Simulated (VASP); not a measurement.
Input of a VASP 6.6.1 run:

File INCAR:

```
SYSTEM = Be3Te2O
  PREC = Accurate
  ENCUT = 600
  EDIFF = 1E-7
  ISMEAR = 0
  SIGMA = 0.02
  LREAL = .FALSE.
  LASPH = .TRUE.
  NELM = 60
  ALGO = Normal
  ISIF = 4
  LWAVE = .FALSE.
  LCHARG = .FALSE.
  GGA = PE
  IBRION = 2
  NSW = 50
  EDIFFG = -0.01
```

File KPOINTS:

```
regular mesh
0
G
  6 6 8
  0 0 0
```

POSCAR

```
Be3Te2O
1.0
    3.0108725621     -5.2833301970     -0.0121416241
    3.0108725621      5.2833301970     -0.0121416241
   -2.1821049492      0.0000000000      3.2004979167
Be Te O
3 2 1
Direct
    0.9224692264      0.6699471621      0.7600317647
    0.6699471621      0.9224692264      0.7600317647
    0.2155598354      0.2155598354      0.8963020664
    0.6735278495      0.3422673348      0.0001393615
    0.3422673348      0.6735278495      0.0001393615
    0.9562649342      0.9562649342      0.8644474817
```

Potentials or basis: VASP PAW PBE potentials, release 64 (Be, Te, O).

The run is started by

```console
$ cat potpaw_PBE.64/Be/POTCAR potpaw_PBE.64/Te/POTCAR potpaw_PBE.64/O/POTCAR > POTCAR
$ mpirun -np 1 vasp_std > vasp.out
```

Problem. What does it give for the band gap on the k mesh?

Solution. 1.45 eV.

Forces in eV/Å, atoms in the order of the input:
```
Be  -0.001 -0.002  0.001
Be  -0.001  0.002  0.001
Be   0.000  0.000 -0.003
Te  -0.001  0.001  0.002
Te  -0.001 -0.001  0.002
O    0.005  0.000 -0.002
```

Caveat: spin-orbit coupling is left out, which moves the levels of the heavy elements. A k mesh can miss the band edges.

Cost: the PBE cell relaxation behind this (6 atoms in its input) took 49 min of wall time on one MPI rank of AMD EPYC 7R13. The host was shared with other jobs, which can slow a run.
